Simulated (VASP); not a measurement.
Runs of VASP 6.6.1 on Ta2N. The structure is that of space group P-31m (No. 162), or close to it. The cells are those of the table. 

```tsv
cell	gap on the mesh (eV)	pressure (GPa)	largest force (eV/Å)
a = 5.106, b = 5.106, c = 4.765 Å, angles 90.0, 90.0, 120.0°, 9 atoms	none	34.8	0.22
a = 5.264, b = 5.264, c = 5.060 Å, angles 90.0, 90.0, 120.0°, 9 atoms	none	(b)	0.04
a = 5.422, b = 5.422, c = 4.913 Å, angles 90.0, 90.0, 120.0°, 9 atoms	none	-15.3	0.12
a = 5.106, b = 5.106, c = 4.986 Å, angles 90.0, 90.0, 120.0°, 9 atoms	none	16.1	0.19
a = 5.422, b = 5.422, c = 4.765 Å, angles 90.0, 90.0, 120.0°, 9 atoms	none	(a)	0.13
```

Alike in all rows: task single point; level PBEsol; potentials or basis VASP PAW PBE potentials, release 64 (Ta_pv, N); no spin polarisation; k mesh 12 × 12 × 8; cutoff (eV) 520; smearing gaussian 0.15 eV.

**Question.** Fill in the values left out.

**Answer.** (a) -7.1; (b) -8.0.

Caveats: the PAW data sets were made with another functional, which shifts forces and pressure a little; spin-orbit coupling is left out, which moves the levels of the heavy elements; the cell stands under pressure (at least some runs); the stress differs along the axes, from -13 to -6 GPa (at least some runs); the stress differs along the axes, from -18 to -11 GPa (at least some runs); the stress differs along the axes, from 8 to 20 GPa (at least some runs); the stress differs along the axes, from -13 to 4 GPa (at least some runs).

A k mesh can miss the band edges, and the runs leave out spin-orbit coupling on Ta.

A gap of «none» marks levels without a gap at the run's occupations.

Cost: 5 timed runs behind this (PBEsol single point; inputs of 9 atoms) took 8.6 to 25 min of wall time each (median 14 min), on one MPI rank of various Intel Xeon processors. Launch command: `mpirun -np 1 vasp_std > vasp.out`. The hosts were shared with other jobs, which can slow a run.
